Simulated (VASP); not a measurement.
# SnTe (Fmm2) in VASP: notebook, part 2 of 2

VASP 6.6.1. The steps go on from the part before.

**3. Single point, LDA (atoms displaced along a vibrational mode, the cell strained)**

Contents of INCAR:

```
SYSTEM = SnTe
  PREC = Accurate
  ENCUT = 520
  EDIFF = 1E-6
  ISMEAR = 0
  SIGMA = 0.03
  LREAL = .False.
  LASPH = .True.
  NELM = 100
  ALGO = Normal
  ISIF = 2
  LWAVE = .False.
  LCHARG = .False.
  NBANDS = 17
```

Contents of KPOINTS:

```
Automatic mesh
0
Gamma
  10 10 10
  0 0 0
```

Contents of POSCAR:

```
SnTe
1.0
    0.0000000000      3.0094092235      3.3368578955
    3.0094092235      0.0000000000      3.3368578955
    3.0094092235      3.0094092235      0.0000000000
Sn Te
1 1
Direct
    0.0272561802     -0.0272561802     -0.0272561802
    0.4746427810      0.5253572190      0.5253572190
```

Potentials or basis: VASP PAW LDA potentials, release 64 (Sn_d, Te).

Run with:

```console
$ cat potpaw_LDA.64/Sn_d/POTCAR potpaw_LDA.64/Te/POTCAR > POTCAR
$ mpirun -np 1 vasp_std > vasp.out
```

OUTCAR:

```text
SYSTEM = SnTe
   PREC = Accurate
   ENCUT = 520
   EDIFF = 1E-6
   ISMEAR = 0
   LREAL = .False.
   LASPH = .True.
   NELM = 100
   ISIF = 2

 ion  position               nearest neighbor table
   1  0.027  0.973  0.973-   2 2.69   2 3.03   2 3.03   2 3.33   2 3.35   2 3.35
   2  0.475  0.525  0.525-   1 2.69   1 3.03   1 3.03   1 3.33   1 3.35   1 3.35

  LATTYP: Found a body centered tetragonal cell.
 ALAT       =     4.2559473386
 C/A-ratio  =     1.5680917220

  Lattice vectors:

 A1 = (  -3.0094092235,   0.0000000000,   3.3368578955)
 A2 = (   3.0094092235,   0.0000000000,   3.3368578955)
 A3 = (   0.0000000000,   3.0094092235,  -3.3368578955)

Analysis of symmetry for initial positions (statically):
=====================================================================
 Subroutine PRICEL returns:
 Original cell was already a primitive cell.

 Routine SETGRP: Setting up the symmetry group for a
 body centered tetragonal supercell.

 Subroutine GETGRP returns: Found  4 space group operations
 (whereof  4 operations were pure point group operations)
 out of a pool of 16 trial point group operations.

The static configuration has the point symmetry C_2v.

[... 156 lines left out ...]
  ---------------------------------------------------
  free energy    TOTEN  =        -8.52965146 eV

  energy without entropy =       -8.52964507  energy(sigma->0) =       -8.52964826

 E-fermi :   7.1092     XC(G=0):  -9.8569

 val. band max:        7.0564139755   @ k =  -0.2000   0.2000   0.0000
 cond. band min:       7.1669541093   @ k =  -0.4000   0.1000   0.2000
 fundamental gap:      0.1105401337
 Fermi energy:         7.1091655248

 k-point     1 :       0.0000    0.0000    0.0000
  band No.  band energies     occupation
      1     -14.6091      2.00000
      2     -14.5793      2.00000
      3     -14.5755      2.00000
      4     -14.5710      2.00000
      5     -14.5493      2.00000
      6      -6.1037      2.00000
[... 457 lines left out ...]
      4     -14.5631      2.00000
      5     -14.5508      2.00000
      6      -5.1514      2.00000
[... 9 lines left out ...]
     16      16.1952      0.00000
     17      16.9712      0.00000

 [... further k-points ...]
[... 5 lines left out ...]
  --------------------------------------------------------------------------------------
  -------------------------------------------------------------------------------------
  Total        4.2855728      2.2702047     -2.2853581      0.0000000      0.0000000      0.0000000
  in kB      113.6028566     60.1790605    -60.5807497      0.0000000      0.0000000      0.0000000
  external PRESSURE =      37.7337224 kB  Pullay stress =       0.0000000 kB

 VOLUME and BASIS-vectors are now :
 -----------------------------------------------------------------------------
  energy-cutoff  :      520.00
  volume of cell :       60.44
      direct lattice vectors                 reciprocal lattice vectors
     0.000000000  3.009409224  3.336857896    -0.166145566  0.166145566  0.149841562
     3.009409224  0.000000000  3.336857896     0.166145566 -0.166145566  0.149841562
     3.009409224  3.009409224  0.000000000     0.166145566  0.166145566 -0.149841562

 POSITION                                       TOTAL-FORCE (eV/Angst)
 -----------------------------------------------------------------------------------
      5.85477      3.00941      3.33686         1.197006      0.000000      0.000000
      3.16203      3.00941      3.33686        -1.197006      0.000000      0.000000
 -----------------------------------------------------------------------------------
    total drift:                                0.000005     -0.000013      0.000035

  FREE ENERGIE OF THE ION-ELECTRON SYSTEM (eV)
  ---------------------------------------------------
  free  energy   TOTEN  =        -8.5296514579 eV

  energy  without entropy=       -8.5296450707  energy(sigma->0) =       -8.52964826
```

OSZICAR:

```text
N       E                     dE             d eps       ncg     rms          rms(c)
DAV:   1     0.126991158132E+03    0.12699E+03   -0.94045E+03  5845   0.144E+03
DAV:   2     0.339595032633E+01   -0.12360E+03   -0.12008E+03  6192   0.338E+02
DAV:   3    -0.825547449255E+01   -0.11651E+02   -0.11521E+02  7391   0.917E+01
DAV:   4    -0.858573371370E+01   -0.33026E+00   -0.33001E+00  6986   0.160E+01
DAV:   5    -0.859872691628E+01   -0.12993E-01   -0.12993E-01  8515   0.310E+00    0.611E+00
DAV:   6    -0.854133612309E+01    0.57391E-01   -0.85204E-02  7710   0.208E+00    0.380E+00
DAV:   7    -0.853063594442E+01    0.10700E-01   -0.52444E-02  7582   0.140E+00    0.502E-01
DAV:   8    -0.852961637469E+01    0.10196E-02   -0.82611E-03  7502   0.693E-01    0.215E-01
DAV:   9    -0.852965525455E+01   -0.38880E-04   -0.54279E-04  6930   0.158E-01    0.481E-02
DAV:  10    -0.852965101678E+01    0.42378E-05   -0.31178E-05  7464   0.427E-02    0.211E-02
DAV:  11    -0.852965145789E+01   -0.44111E-06   -0.65776E-06  7620   0.245E-02
   1 F= -.85296515E+01 E0= -.85296483E+01  d E =-.638718E-05
```

stdout:

```text
POSCAR found type information on POSCAR SnTe
 POSCAR found :  2 types and       2 ions
 scaLAPACK will be used
 LDA part: xc-table for (Slater(with rela. corr.)+CA(PZ))
 , standard interpolation
 POSCAR, INCAR and KPOINTS ok, starting setup
 FFT: planning ... GRIDC
 FFT: planning ... GRID_SOFT
 FFT: planning ... GRID
 WAVECAR not read
 entering main loop
```

Wall time 76 s (1 thread of Intel Xeon 6975P-C (Granite Rapids), shared host); peak memory 0.3 GiB.

What came out:

```yaml
Free_energy: -8.5297 eV
Pressure: 3.8 GPa
Largest_force: 1.197 eV/Å
Band_gap_on_the_k_mesh: 0.11 eV (least direct gap 0.49 eV)
```

Forces on the atoms (eV/Å):
```
Sn   1.197  0.000  0.000
Te  -1.197  0.000  0.000
```

Caveat: the cell differs from its parent crystal (atoms displaced along a vibrational mode, the cell strained); the stress differs along the axes, from -6 to 11 GPa; semilocal functionals underestimate gaps, and a narrow one can read as zero; spin-orbit coupling is left out, which moves the levels of the heavy elements; forces of over 1 eV/Å act on the atoms, so gaps and moduli don't describe the material at rest.

**4. Single point, LDA (the cell strained)**

Contents of INCAR:

```
ALGO = Normal
EDIFF = 1E-7
ENCUT = 520
ISIF = 2
ISMEAR = 0
LASPH = True
LCHARG = False
LREAL = False
LWAVE = False
NBANDS = 17
NELM = 60
PREC = Accurate
SIGMA = 0.03
```

Contents of KPOINTS:

```
k-points
0
Gamma
  10 10 10
```

Contents of POSCAR:

```
SnTe
1.0
    0.0000000000      3.2277083381      2.9002596661
    3.2277083381      0.0000000000      2.9002596661
    3.2277083381      3.2277083381      0.0000000000
Sn Te
1 1
Direct
    0.0181654424     -0.0181654424     -0.0181654424
    0.4831001593      0.5168998407      0.5168998407
```

Run with:

```console
$ cat potpaw_LDA.64/Sn_d/POTCAR potpaw_LDA.64/Te/POTCAR > POTCAR
$ mpirun -np 1 vasp_std > vasp.out
```

It took 73 s on 1 thread of Intel Xeon 6975P-C (Granite Rapids), shared host; peak memory 0.3 GiB.

The run converged. Its results:

```yaml
Free_energy: -8.6033 eV
Pressure: 2.5 GPa
Largest_force: 0.020 eV/Å
Band_gap_on_the_k_mesh: 0.06 eV (least direct gap 0.15 eV)
```

Forces in eV/Å, atoms in the order of the input:
```
Sn   0.020  0.000  0.000
Te  -0.020  0.000  0.000
```

Stress tensor (GPa, compression positive):
```
-2.42  0.00  0.00
 0.00 -3.93  0.00
 0.00  0.00 13.79
```

Levels at points of the mesh, in eV from the valence-band top:
```tsv
k point	band 8	band 9	band 10	band 11	band 12	band 13
(0.00, 0.00, 0.00)	-3.11	-2.04	-1.88	2.25	2.47	3.89
(0.50, 0.00, 0.00)	-2.32	-2.01	-0.45	0.09	0.43	0.92
(0.50, 0.50, 0.00)	-6.08	-4.17	-4.17	1.49	4.83	4.90
(0.50, 0.00, 0.50)	-5.88	-4.49	-3.30	1.89	3.78	5.91
(0.00, 0.50, 0.50)	-5.29	-4.54	-3.27	2.10	3.68	6.08
```

Caveat: the cell differs from its parent crystal (the cell strained); the stress differs along the axes, from -4 to 14 GPa; semilocal functionals underestimate gaps, and a narrow one can read as zero; spin-orbit coupling is left out, which moves the levels of the heavy elements. A k mesh can miss the band edges.

**5. Single point, LDA (atoms displaced along a vibrational mode, the cell strained)**

Contents of INCAR:

```
SYSTEM = SnTe
PREC     = Accurate       ! precision mode
ENCUT    = 520            ! plane-wave cutoff, eV
EDIFF    = 1E-6           ! SCF threshold, eV
ISMEAR   = 0              ! smearing method
SIGMA    = 0.03           ! smearing width, eV
LREAL    = .FALSE.        ! projectors in reciprocal space
LASPH    = .TRUE.         ! aspherical terms in the spheres
NELM     = 60             ! most SCF steps
ALGO     = Normal         ! electronic algorithm
ISIF     = 2              ! what is computed and relaxed
LWAVE    = .FALSE.        ! write WAVECAR
LCHARG   = .FALSE.        ! write CHGCAR
NBANDS   = 17             ! bands
```

Contents of KPOINTS:

```
Automatic mesh
0
G
  10 10 10
  0 0 0
```

Contents of POSCAR:

```
SnTe
1.0
    0.0000000000      3.1548899906      3.0458963612
    3.1548899906      0.0000000000      3.0458963612
    3.1548899906      3.1548899906      0.0000000000
Sn Te
1 1
Direct
    0.0272561802     -0.0272561802     -0.0272561802
    0.4746427810      0.5253572190      0.5253572190
```

Run with:

```console
$ cat potpaw_LDA.64/Sn_d/POTCAR potpaw_LDA.64/Te/POTCAR > POTCAR
$ mpirun -np 1 vasp_std > vasp.out
```

Run time: 83 s. Hardware: 1 thread of Intel Xeon 6975P-C (Granite Rapids), shared host; peak memory 0.31 GiB.

It converged, with:

```
Free energy            : -8.7586 eV
Pressure               : 1.7 GPa
Largest force          : 0.576 eV/Å
Band gap on the k mesh : 0.45 eV (least direct gap 0.62 eV)
```

Forces in eV/Å, atoms in the order of the input:
```
Sn   0.576  0.000  0.000
Te  -0.576  0.000  0.000
```

Stress tensor (GPa, compression positive):
```
 2.72  0.00  0.00
 0.00 -1.36  0.00
 0.00  0.00  3.85
```

Levels at points of the mesh, in eV from the valence-band top:
```
           k point  band 8  band 9  band 10  band 11  band 12  band 13
(0.00, 0.00, 0.00)   -2.28   -2.24    -1.90     2.65     3.16     3.40
(0.50, 0.00, 0.00)   -2.24   -1.81    -0.32     0.46     0.71     0.95
(0.50, 0.50, 0.00)   -5.74   -3.78    -3.74     1.56     5.35     5.45
(0.50, 0.00, 0.50)   -5.68   -3.84    -3.54     1.70     5.01     6.05
(0.00, 0.50, 0.50)   -4.79   -3.97    -3.57     2.19     4.74     5.69
```

Caveat: the cell differs from its parent crystal (atoms displaced along a vibrational mode, the cell strained); the stress differs along the axes, from -1 to 4 GPa; semilocal functionals underestimate gaps, and a narrow one can read as zero; spin-orbit coupling is left out, which moves the levels of the heavy elements. A k mesh can miss the band edges.

**6. The runs side by side**

| cell | gap on the mesh (eV) | pressure (GPa) | largest force (eV/Å) |
| --- | --- | --- | --- |
| a = 4.339, b = 4.339, c = 4.565 Å, angles 58.3, 58.3, 63.5°, 2 atoms, atomic positions A | 0.05 | 3.2 | 0.28 |
| a = 4.493, b = 4.493, c = 4.256 Å, angles 61.7, 61.7, 56.5°, 2 atoms, atomic positions A | 0.11 | 3.8 | 1.20 |
| a = 4.339, b = 4.339, c = 4.565 Å, angles 58.3, 58.3, 63.5°, 2 atoms, atomic positions B | 0.06 | 2.5 | 0.02 |
| a = 4.385, b = 4.385, c = 4.462 Å, angles 59.4, 59.4, 61.2°, 2 atoms, atomic positions A | 0.45 | 1.7 | 0.58 |

Alike in all rows: task single point; level LDA; potentials or basis VASP PAW LDA potentials, release 64 (Sn_d, Te); no spin polarisation; k mesh 10 × 10 × 10; cutoff (eV) 520; smearing gaussian 0.03 eV.

Caveats: semilocal functionals underestimate gaps, and a narrow one can read as zero; spin-orbit coupling is left out, which moves the levels of the heavy elements; the stress differs along the axes, from -4 to 13 GPa (at least some runs); the stress differs along the axes, from -6 to 11 GPa (at least some runs); forces of over 1 eV/Å act on the atoms, so gaps and moduli don't describe the material at rest (at least some runs); the stress differs along the axes, from -4 to 14 GPa (at least some runs); the stress differs along the axes, from -1 to 4 GPa (at least some runs).

Total energies depend on the potentials used, so only differences within one code and one set of settings carry meaning.
